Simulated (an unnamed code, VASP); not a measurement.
**Two plane-wave programs on TaTi2**

INCAR

```
SYSTEM = TaTi2
PREC = Accurate
ENCUT = 520
EDIFF = 1E-6
ISMEAR = 0
SIGMA = 0.1
LREAL = .FALSE.
LASPH = .TRUE.
NELM = 60
ALGO = Fast
ISIF = 2
LWAVE = .FALSE.
LCHARG = .TRUE.
GGA = PE
LELF = .TRUE.
LVHAR = .TRUE.
NBANDS = 44
```

The input KPOINTS:

```
Automatic mesh
0
G
  4 4 6
  0 0 0
```

Contents of POSCAR:

```
TaTi2
1.0
    5.1788085504      0.0000000000      0.0000000000
    0.0000000000      5.3364966313      0.0000000000
    0.0000000000      0.0000000000      3.4857365243
Ti Ta
4 2
Direct
    0.2250000000      0.8250000000      0.5000000000
    0.7250000000      0.6750000000      0.0000000000
    0.7750000000      0.1750000000      0.5000000000
    0.2750000000      0.3250000000      0.0000000000
    0.5000000000      0.5000000000      0.5000000000
    0.0000000000      0.0000000000      0.0000000000
```

Input for the unnamed code:

```yaml
crystal:
  lattice:
    - [5.1788085504, 0.0, 0.0]
    - [0.0, 5.3364966313, 0.0]
    - [0.0, 0.0, 3.4857365243]
  atoms:
    - { symbol: Ti, position: [0.225, 0.825, 0.5] }
    - { symbol: Ti, position: [0.725, 0.675, 0.0] }
    - { symbol: Ti, position: [0.775, 0.175, 0.5] }
    - { symbol: Ti, position: [0.275, 0.325, 0.0] }
    - { symbol: Ta, position: [0.5, 0.5, 0.5] }
    - { symbol: Ta, position: [0.0, 0.0, 0.0] }
basis:
  ecutwfc: 420
kpoints:
  mp_grid: { grid: [4, 4, 6] }
hamiltonian:
  xc: pbe
scf:
  occupations: { method: gaussian, width: 0.1 }
  lower_state_search: "off"
output:
  forces: true
  stress: true
  eigenvalues: true
```

Alike in both runs: task single point; functional PBE; k mesh 4 × 4 × 6; occupations gaussian, width 0.1 eV; no spin polarisation.

|  | VASP | unnamed code |
| --- | --- | --- |
| version | VASP 6.6.1 | unnamed code |
| potentials or method | VASP PAW PBE potentials, release 64 (Ti_sv, Ta_pv) | scalar-relativistic, plane waves, PAW |
| plane-wave cutoff (eV) | 520 | 420 |
| valence electrons in the cell | 70 | 74 |

```tsv
	VASP	unnamed code	unnamed code less VASP
gap on the k mesh at the Fermi level (eV)	none	none	-
rms of the force components (eV/Å)	0.663	0.659	-0.0038
```

Atom by atom the forces differ by 0.007 eV/Å (rms over components). A gap of «none» marks a metal or a gap that the smearing closes. VASP's potentials hold 70 valence electrons a cell and the unnamed code's 74, so a difference there can come from the potentials and not from the codes.

Neither program's run includes spin-orbit coupling.

Run times:

- unnamed code: 11 s of wall time on 1 thread of an Arm Neoverse V1, started by `dft run input.yaml --threads 1 --pin off --max-ram 2560MiB --backend cpu --events-out ev --progress --plain --runs-dir out`.

Each run was timed once on a host shared with other jobs, which can slow it. A run may also have computed things that aren't shown. The unnamed code was a development build. These times show the scale of the cost.
